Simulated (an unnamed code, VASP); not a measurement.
# NbH in VASP and in the unnamed code

The input INCAR:

```
ALGO = Normal
EDIFF = 1E-6
ENCUT = 520
ISIF = 2
ISMEAR = 0
LASPH = True
LCHARG = False
LREAL = False
LWAVE = False
NBANDS = 14
NELM = 100
PREC = Accurate
SIGMA = 0.05
```

KPOINTS

```
k-points
0
Gamma
  14 14 14
```

The input POSCAR:

```
NbH
1.0
   -1.6069640000      1.6069640000      1.9843010000
    1.6069640000     -1.6069640000      1.9843010000
    1.6069640000      1.6069640000     -1.9843010000
Nb H
1 1
Direct
    0.0000000000      0.0000000000      0.0000000000
    0.5000000000      0.5000000000      0.0000000000
```

Input for the unnamed code:

```yaml
crystal:
  lattice:
    - [-1.606964, 1.606964, 1.984301]
    - [1.606964, -1.606964, 1.984301]
    - [1.606964, 1.606964, -1.984301]
  atoms:
    - { symbol: Nb, position: [0.0, 0.0, 0.0] }
    - { symbol: H, position: [0.5, 0.5, 0.0] }
basis:
  ecutwfc: 420
  fft_grid_basis: typed
kpoints:
  mp_grid: { grid: [14, 14, 14] }
hamiltonian:
  xc: lda
  pseudopotentials: { kind: paw }
scf:
  occupations: { method: gaussian, width: 0.05 }
output:
  forces: true
  stress: true
  eigenvalues: true
  bader: true
  write_density: true
  volumetric_format: npy
```

Alike in both runs: task single point; functional LDA; k mesh 14 × 14 × 14; occupations gaussian, width 0.05 eV; no spin polarisation.

|  | VASP | unnamed code |
| --- | --- | --- |
| version | VASP 6.6.1 | unnamed code |
| potentials or method | VASP PAW LDA potentials, release 64 (Nb_sv, H) | scalar-relativistic, plane waves, PAW |
| plane-wave cutoff (eV) | 520 | 420 |
| valence electrons in the cell | 14 | 14 |

|  | VASP | unnamed code | unnamed code less VASP |
| --- | --- | --- | --- |
| gap on the k mesh at the Fermi level (eV) | none | none | - |
| pressure (GPa) | -11.2 | -11.1 | +0.16 |
| traceless stress, the component that is largest in VASP (GPa) | -0.92 | -0.96 | -0.043 |

LDA's correlation is that of Perdew and Zunger in VASP and of Perdew and Wang (1992) in the unnamed code. A gap of «none» marks a metal or a gap that the smearing closes.

Run times:

|  | VASP | unnamed code |
| --- | --- | --- |
| wall time | not given | 21 s |
| run on | 1 core | 1 thread |
| processor | Intel Xeon Platinum 8488C (Sapphire Rapids) | Arm Neoverse N1 |
| launch command | `mpirun -np 1 vasp_std > vasp.out` | `dft run input.yaml --threads 1 --pin off --max-ram 2560MiB --backend cpu --events-out ev --progress --plain --runs-dir out` |

Each time is that of a single run on a host shared with other jobs, which can slow it. A run may also have computed things that aren't shown. The unnamed code was a development build. These times show the scale of the cost.
